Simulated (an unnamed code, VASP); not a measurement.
FeI3: VASP beside the unnamed code

```
CELL_PARAMETERS angstrom
5.64971 0.00000 5.64971
0.00000 5.64971 5.64971
0.00000 0.00000 11.29943
ATOMIC_POSITIONS crystal
Fe 0.00000 0.00000 0.00000
Fe 0.00000 0.00000 0.50000
I 0.50000 0.00000 0.75000
I 0.00000 0.00000 0.25000
I 0.00000 0.50000 0.75000
I 0.50000 0.00000 0.25000
I 0.00000 0.00000 0.75000
I 0.00000 0.50000 0.25000
```

Alike in both runs: functional PBE; k mesh 6 × 6 × 3; occupations gaussian, width 0.05 eV; collinear spin.

The unnamed code relaxed the structure, and its values are those at the end. VASP's run is a single point on that final structure, the one shown.

|  | VASP | unnamed code |
| --- | --- | --- |
| version | VASP 6.6.1 | unnamed code |
| potentials or method | VASP PAW PBE potentials, release 64 (Fe, I) | scalar-relativistic, plane waves, PAW |
| plane-wave cutoff (eV) | 520 | 420 |
| valence electrons in the cell | 58 | 134 |

```tsv
	VASP	unnamed code	unnamed code less VASP
gap on the k mesh at the Fermi level (eV)	none	none	-
pressure (GPa)	-1.5	-1.4	+0.05
net moment per atom (μB)	0.00	0.00	0.000
size of the moment on the site where the two differ most (μB)	3.39	3.45	+0.061
```

Site moments also hang on the region over which each program counts them. A gap of «none» marks a metal or a gap that the smearing closes. With one functional, cell and mesh, what is left measures potentials, basis and numerics. VASP's potentials hold 58 valence electrons a cell and the unnamed code's 134, so a difference there can come from the potentials and not from the codes. The unnamed code's warnings: stress scf threshold loose.

Spin-orbit coupling is off throughout.

How long it took:

- unnamed code: 37 s of wall time on 2 threads of an Arm Neoverse V2, started by `dft run input.yaml --threads 2 --pin off --max-ram 2662MiB --backend cpu --events-out ev --progress --plain --runs-dir out`.

Each time is that of a single run on a host shared with other jobs, which can slow it. The unnamed code's time covers its whole relaxation, of 2 steps. The unnamed code was a development build.
